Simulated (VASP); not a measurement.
**SnTeSe: single point with PBE+D3(BJ)**

The system is SnTeSe, a slab with vacuum.

```xyz
3
Lattice="3.7770 0.0000 0.0000 -1.8885 3.2710 0.0000 0.0000 0.0000 32.0000" Properties=species:S:1:pos:R:3 pbc="T T T"
Sn    0.0000    0.0000   16.1048
Se    0.0000    2.1807   17.7519
Te    1.8885    1.0903   14.1509
```

- Program: VASP 6.6.1
- Task: single point
- Functional: PBE
- Dispersion: D3(BJ)
- Potentials or basis: VASP PAW PBE potentials, release 64 (Sn_d, Se, Te)
- Cutoff: 400 eV
- k mesh: 12 × 12 × 1
- Occupations: gaussian, width 0.1 eV
- Spin: no spin polarisation

```json
{
  "Largest force": "0.320 eV/Å",
  "Band gap on the k mesh": "zero (bands 13 and 14 overlap by 0.78 eV)",
  "Dispersion energy per atom": "-0.292 eV"
}
```

Forces in eV/Å, atoms in the order of the input:
```
Sn   0.000  0.000  0.290
Se   0.000  0.000 -0.320
Te   0.000  0.000  0.031
```

Levels at points of the mesh, in eV from the Fermi level:
| k point | band 9 | band 10 | band 11 | band 12 | band 13 | band 14 | band 15 | band 16 | band 17 | band 18 |
| --- | --- | --- | --- | --- | --- | --- | --- | --- | --- | --- |
| (0.00, 0.00, 0.00) | -2.60 | -1.00 | -1.00 | 0.42 | 0.42 | 0.89 | 3.14 | 3.90 | 3.90 | 4.23 |
| (0.50, 0.00, 0.00) | -5.28 | -3.39 | -2.51 | -1.90 | -0.67 | -0.36 | 3.14 | 3.31 | 4.06 | 4.42 |

Run time: 6.6 min on 1 thread of Intel Xeon 8481C, with other jobs on the host, peak memory 0.49 GiB.

Caveat: spin-orbit coupling is left out, which moves the levels of the heavy elements.
